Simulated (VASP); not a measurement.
**Si4N: single point with PBE**

Crystal: Si4N.

```
Si N
1.0
     2.78162    0.00000    0.00000
    -1.39081    2.40896    0.00000
     0.00000    0.00000    9.27199
Si N
4 1
Direct
  0.33333 0.66667 0.85618
  0.33333 0.66667 0.38593
  0.66667 0.33333 0.14382
  0.66667 0.33333 0.61407
  0.00000 0.00000 0.00000
```

The cell was generated, and may not be a known phase.

* Program: VASP 6.6.1
* Task: single point
* Functional: PBE
* Potentials or basis: VASP PAW PBE potentials, release 64 (Si, N)
* Cutoff: 600 eV
* k mesh: 6 × 6 × 2
* Occupations: gaussian, width 0.2 eV
* Spin: no spin polarisation

| Item | Value |
| --- | --- |
| Pressure | 0.1 GPa |
| Largest force | 0.026 eV/Å |
| Band gap on the k mesh | zero (an odd number of electrons rules out a gap without spin polarisation) |

Forces in eV/Å, atoms in the order of the input:
```
Si   0.000  0.000 -0.018
Si   0.000  0.000  0.026
Si   0.000  0.000  0.018
Si   0.000  0.000 -0.026
N    0.000  0.000  0.000
```

Stress tensor (GPa, compression positive):
```
 0.22  0.00  0.00
 0.00  0.22  0.00
 0.00  0.00 -0.03
```

Levels at points of the mesh, in eV from the Fermi level:
```
           k point  band 6  band 7  band 8  band 9  band 10  band 11  band 12  band 13  band 14  band 15
(0.00, 0.00, 0.00)   -2.48   -2.48   -2.41   -1.46     4.34     5.70     7.22     7.22     8.43     8.43
(0.50, 0.00, 0.00)   -6.86   -4.22   -4.10   -3.20    -2.94    -2.20     1.84     2.46     3.31     3.98
(0.00, 0.00, 0.50)   -5.65   -2.48   -2.48    1.55     2.54     6.28     7.39     7.39     7.79     7.79
(0.50, 0.00, 0.50)   -5.65   -5.28   -5.17   -4.22    -0.85    -0.45     0.59     0.80     3.08     3.64
```

Run time: 11 s on 1 thread of Intel Xeon 8481C, on a shared host, peak memory 0.19 GiB.

Caveat: the k points lie up to 0.43 Å⁻¹ apart, too coarse for converged energies and pressures of a metal; an odd number of electrons without spin polarisation forces a metal; a magnetic or distorted state may lie lower.
